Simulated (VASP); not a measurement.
# SiB5 (P-62m) in VASP: single point with PBE

Aim: the single point of SiB5 with PBE.

Everything below comes from runs of VASP 6.6.1. Logs are shortened: lines on timing, memory, paths and dates and some standing lists are left out, and cuts for length are marked.

## Step 1: The cell of the first run

Symmetry: P-62m, No. 189, hexagonal system. Conventional cell: a = 3.485 Å, b = 3.485 Å, c = 4.426 Å, α = 90.00°, β = 90.00°, γ = 120.00°. Si (site symmetry -62m) has 12 B at 2.01 to 2.47 Å within 2.7 Å. Within 2.6 Å of B (site symmetry m2m) lie 10 B at 1.91 to 2.51 Å and 2 Si at 2.47 Å. B (site symmetry -6) has 9 B at 2.01 to 2.51 Å and 3 Si at 2.01 Å within 2.7 Å.

The cell was generated, and may not be a known phase.

## Step 2: Single point, PBE

INCAR

```
ALGO     = Normal         # electronic algorithm
EDIFF    = 1E-6           # SCF threshold, eV
ENCUT    = 500            # plane-wave cutoff, eV
GGA      = PE             # functional
GGA_COMPAT= False        
ISIF     = 2              # what is computed and relaxed
ISMEAR   = 0              # smearing method
LASPH    = True           # aspherical terms in the spheres
LCHARG   = True           # write CHGCAR
LELF     = True           # ELF
LREAL    = False          # projectors in reciprocal space
LVHAR    = True         
LWAVE    = False          # write WAVECAR
NBANDS   = 18             # bands
NELM     = 120            # most SCF steps
PREC     = Accurate       # precision mode
SIGMA    = 0.1            # smearing width, eV
```

KPOINTS

```
k-points
0
Gamma
  6 6 4
```

POSCAR

```
SiB5
1.0
    3.4845602871      0.0000000000      0.0000000000
   -1.7422801436      3.0177177297      0.0000000000
    0.0000000000      0.0000000000      4.4264646837
Si B
1 5
Direct
    0.0000000000      0.0000000000      0.0000000000
    0.6831251873      0.0000000000      0.5000000000
    0.3168748127      0.3168748127      0.5000000000
    0.0000000000      0.6831251873      0.5000000000
    0.6666666667      0.3333333333      0.0000000000
    0.3333333333      0.6666666667      0.0000000000
```

Potentials or basis: VASP PAW PBE potentials, release 64 (Si, B).

Command:

```sh
$ cat potpaw_PBE.64/Si/POTCAR potpaw_PBE.64/B/POTCAR > POTCAR
$ mpirun -np 1 vasp_std > vasp.out
```

OUTCAR:

```text
EDIFF = 1E-6
   ENCUT = 500
   GGA = PE
   ISIF = 2
   ISMEAR = 0
   LASPH = True
   LREAL = False
   NELM = 120
   PREC = Accurate

 ion  position               nearest neighbor table
   1  0.000  0.000  0.000-   5 2.01   6 2.01   5 2.01   6 2.01   5 2.01   6 2.01   2 2.47   2 2.47
                             3 2.47   3 2.47   4 2.47   4 2.47
   2  0.683  0.000  0.500-   3 1.91   4 1.91   4 2.06   3 2.06   3 2.06   4 2.06   1 2.47   1 2.47

   3  0.317  0.317  0.500-   2 1.91   4 1.91   4 2.06   2 2.06   4 2.06   2 2.06   1 2.47   1 2.47

   4  0.000  0.683  0.500-   2 1.91   3 1.91   2 2.06   3 2.06   3 2.06   2 2.06   1 2.47   1 2.47

   5  0.667  0.333  0.000-   6 2.01   1 2.01   6 2.01   1 2.01   1 2.01   6 2.01
   6  0.333  0.667  0.000-   5 2.01   1 2.01   5 2.01   1 2.01   1 2.01   5 2.01

  LATTYP: Found a hexagonal cell.
 ALAT       =     3.4845602871
 C/A-ratio  =     1.2703079640

  Lattice vectors:

 A1 = (   3.4845602871,   0.0000000000,   0.0000000000)
 A2 = (  -1.7422801436,   3.0177177297,   0.0000000000)
 A3 = (   0.0000000000,   0.0000000000,   4.4264646837)

Analysis of symmetry for initial positions (statically):
=====================================================================
 Subroutine PRICEL returns:
 Original cell was already a primitive cell.

 Routine SETGRP: Setting up the symmetry group for a
 hexagonal supercell.

 Subroutine GETGRP returns: Found 12 space group operations
 (whereof 12 operations were pure point group operations)
 out of a pool of 24 trial point group operations.

The static configuration has the point symmetry D_3h.

Analysis of symmetry for dynamics (positions and initial velocities):
=====================================================================
 Subroutine PRICEL returns:
 Original cell was already a primitive cell.

 Routine SETGRP: Setting up the symmetry group for a
 hexagonal supercell.

 Subroutine GETGRP returns: Found 12 space group operations
 (whereof 12 operations were pure point group operations)
 out of a pool of 24 trial point group operations.

The dynamic configuration has the point symmetry D_3h.

 Subroutine INISYM returns: Found 12 space group operations
 (whereof 12 operations are pure point group operations),
 and found     1 'primitive' translations

----------------------------------------------------------------------------------------

[... 93 lines left out ...]
   LASPH  =      T    aspherical Exc in radial PAW
   ENCUT  =  500.0 eV  36.75 Ry    6.06 a.u.   6.35  6.35  8.07*2*pi/ulx,y,z
   NELM   =    120;   NELMIN=  2; NELMDL= -5     # of ELM steps
   EDIFF  = 0.1E-05   stopping-criterion for ELM
   LREAL  =      F    real-space projection
[... 7 lines left out ...]
   TEBEG  =    0.0;   TEEND  =   0.0 temperature during run
   PSTRESS=    0.0 pullay stress
   NELECT =      19.0000    total number of electrons
   NUPDOWN=      -1.0000    fix difference up-down
   EMIN   =  10.00;   EMAX   =-10.00  energy-range for DOS
   EFERMI =   0.00;   METHOD = LEGACY
   ISMEAR =     0;   SIGMA  =   0.10  broadening in eV -4-tet -1-fermi 0-gaus
   EFERMI_NEDOS =   21; number of points for ismear=-14 and -15
   IALGO  =     38    algorithm
   IMIX   =      4    mixing-type and parameters
     AMIX     =   0.40;   BMIX     =  1.00
     AMIX_MAG =   1.60;   BMIX_MAG =  1.00
  volume/ion in A,a.u.               =       7.76        52.35
  Fermi-wavevector in a.u.,A,eV,Ry     =   1.214409  2.294899 20.065712  1.474788
  Thomas-Fermi vector in A             =   2.349829
   LORBIT       =      0    0 simple, 1 ext, 2 COOP (PROOUT), +10 PAW based schemes
   GGA     = PE    functional components
   LHFCALC =     F    Hartree Fock is set to
   AEXX    =    0.0000 exact exchange contribution
   IVDW    =     0    specifies the selected vdW correction
   LEPSILON=     F    determine dielectric tensor
   LRPA    =     F    only Hartree local field effects (RPA)
 non-spin polarized calculation
 Gauss-broadening in eV      SIGMA  =   0.10
  energy-cutoff  :      500.00
  volume of cell :       46.55
 maximum number of plane-waves:      1194
 NGX is ok and might be reduce to    28

 number of electron      18.9999999 magnetization

 Free energy of the ion-electron system (eV)
  ---------------------------------------------------
  ext. energy  EPLUGINS =         0.00000000
  ---------------------------------------------------
  free energy    TOTEN  =       -30.56648300 eV

  energy without entropy =      -30.56049917  energy(sigma->0) =      -30.56349109

 E-fermi :   9.1348     XC(G=0): -12.1711

 val. band max:        8.8790781733   @ k =   0.1667   0.1667   0.5000
 cond. band min:       9.1375837066   @ k =   0.1667   0.1667   0.5000
 fundamental gap:      0.2585055334
 Fermi energy:         9.1347985385

 k-point     1 :       0.0000    0.0000    0.0000
  band No.  band energies     occupation
      1      -7.5638      2.00000
      2      -1.6606      2.00000
      3      -0.1976      2.00000
      4       4.6935      2.00000
      5       4.6935      2.00000
      6       5.1595      2.00000
[... 418 lines left out ...]
      5      -0.8010      2.00000
      6      -0.8010      2.00000
[... 10 lines left out ...]
     17      14.2944      0.00000
     18      14.7213      0.00000

------------------------ aborting loop because EDIFF is reached ----------------------------------------

  FORCE on cell =-STRESS in cart. coord.  units (eV):
  Direction    XX          YY          ZZ          XY          YZ          ZX
  --------------------------------------------------------------------------------------
  -------------------------------------------------------------------------------------
  Total       -0.1470458     -0.1470458      0.0542492      0.0000000      0.0000000     -0.0000000
  in kB       -5.0615030     -5.0615030      1.8673266      0.0000000      0.0000000     -0.0000000
  external PRESSURE =      -2.7518931 kB  Pullay stress =       0.0000000 kB

 VOLUME and BASIS-vectors are now :
 -----------------------------------------------------------------------------
  energy-cutoff  :      500.00
  volume of cell :       46.55
      direct lattice vectors                 reciprocal lattice vectors
     3.484560287  0.000000000  0.000000000     0.286980255  0.165688128  0.000000000
    -1.742280144  3.017717730  0.000000000     0.000000000  0.331376255  0.000000000
     0.000000000  0.000000000  4.426464684     0.000000000  0.000000000  0.225913923

 POSITION                                       TOTAL-FORCE (eV/Angst)
 -----------------------------------------------------------------------------------
      0.00000      0.00000      0.00000         0.000000     -0.000000      0.000000
      2.38039      0.00000      2.21323        -0.018234      0.000000      0.000000
      0.55208      0.95624      2.21323         0.009117      0.015791     -0.000000
     -1.19020      2.06148      2.21323         0.009117     -0.015791     -0.000000
      1.74228      1.00591      0.00000         0.000000      0.000000      0.000000
     -0.00000      2.01181      0.00000         0.000000      0.000000      0.000000
 -----------------------------------------------------------------------------------
    total drift:                               -0.000000     -0.000000     -0.000000

  FREE ENERGIE OF THE ION-ELECTRON SYSTEM (eV)
  ---------------------------------------------------
  free  energy   TOTEN  =       -30.5664830018 eV

  energy  without entropy=      -30.5604991746  energy(sigma->0) =      -30.56349109
```

stdout:

```text
POSCAR found type information on POSCAR SiB
 POSCAR found :  2 types and       6 ions
 scaLAPACK will be used
 LDA part: xc-table for (Slater+PW92), standard interpolation
 POSCAR, INCAR and KPOINTS ok, starting setup
 FFT: planning ... GRIDC
 FFT: planning ... GRID_SOFT
 FFT: planning ... GRID
 WAVECAR not read
 entering main loop
```

Wall time 35 s (1 thread of Intel Xeon 8481C, shared host); peak memory 0.16 GiB.

Results:

* Free energy: -30.5665 eV
* Pressure: -0.3 GPa
* Largest force: 0.018 eV/Å
* Band gap on the k mesh: zero (an odd number of electrons rules out a gap without spin polarisation)

Forces on the atoms (eV/Å):
```
Si   0.000  0.000  0.000
B   -0.018  0.000  0.000
B    0.009  0.016  0.000
B    0.009 -0.016  0.000
B    0.000  0.000  0.000
B    0.000  0.000  0.000
```

Levels at points of the mesh, in eV from the Fermi level:
| k point | band 7 | band 8 | band 9 | band 10 | band 11 | band 12 | band 13 | band 14 |
| --- | --- | --- | --- | --- | --- | --- | --- | --- |
| (0.00, 0.00, 0.00) | -3.44 | -3.44 | -2.16 | -0.59 | -0.59 | 3.62 | 3.62 | 4.06 |
| (0.50, 0.00, 0.00) | -5.66 | -5.33 | -1.73 | 0.78 | 0.90 | 3.29 | 5.36 | 7.22 |
| (0.00, 0.00, 0.50) | -2.58 | -2.54 | -2.52 | -2.52 | -1.95 | -1.82 | 1.96 | 1.96 |
| (0.50, 0.00, 0.50) | -2.88 | -2.31 | 0.26 | 0.73 | 1.44 | 1.59 | 5.29 | 5.88 |

Caveat: an odd number of electrons without spin polarisation forces a metal; a magnetic or distorted state may lie lower.

The gap in the log of VASP goes by the Fermi energy; the results here count the filled bands.